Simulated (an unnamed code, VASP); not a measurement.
CuO: VASP and the unnamed code over several settings

```
CELL_PARAMETERS angstrom
2.91739 0.00000 0.00000
0.03959 2.91717 0.00000
0.01773 0.01747 5.24446
ATOMIC_POSITIONS crystal
Cu 0.00000 0.50000 0.00000
Cu 0.50000 0.00000 0.50000
O 0.99842 0.00167 0.74989
O 0.00158 0.99833 0.25011
```

Single points on this cell with VASP 6.6.1 and the unnamed code. Each row is one pair of runs. Alike in all rows: spin: off; k mesh: 9 × 9 × 5; smearing: fermi-dirac, width 0.05 eV.

```tsv
level	VASP's potentials, cutoff	unnamed code's potentials, cutoff	gap on the k mesh at the Fermi level (eV), VASP	gap on the k mesh at the Fermi level (eV), the unnamed code	pressure (GPa), VASP	pressure (GPa), the unnamed code	rms of the force components (eV/Å), VASP	rms of the force components (eV/Å), the unnamed code
LDA	VASP PAW LDA potentials, release 64 (Cu, O), 520 eV	unnamed-code PAW, 420 eV	none	none	-13.3	-14.0	0.006	0.007
r2SCAN	VASP PAW PBE potentials, release 64 (Cu, O), 520 eV	unnamed-code PAW, 500 eV	?	none	?	-6.9	?	0.005
PBEsol	VASP PAW PBE potentials, release 64 (Cu_sv_GW, O), 820 eV	unnamed-code PAW, 420 eV	none	none	-8.5	-7.9	0.006	0.006
```

Q: Fill in what VASP gave in row 2.

A: gap on the k mesh at the Fermi level (eV): none; pressure (GPa): -6.0; rms of the force components (eV/Å): 0.005.

VASP's potentials hold 34 valence electrons a cell and the unnamed code's 50 in some rows, so a difference there can come from the potentials and not from the codes.

A gap of «none» marks a metal or a gap that the smearing closes.

Wall times: LDA single point in the unnamed code, 6.4 s on 2 threads. Between them, the runs used 1 to 2 threads of various Arm Neoverse and Intel Xeon processors. The times give a sense of scale, and aren't a controlled comparison. The hosts were shared with other jobs. The unnamed code was a development build.
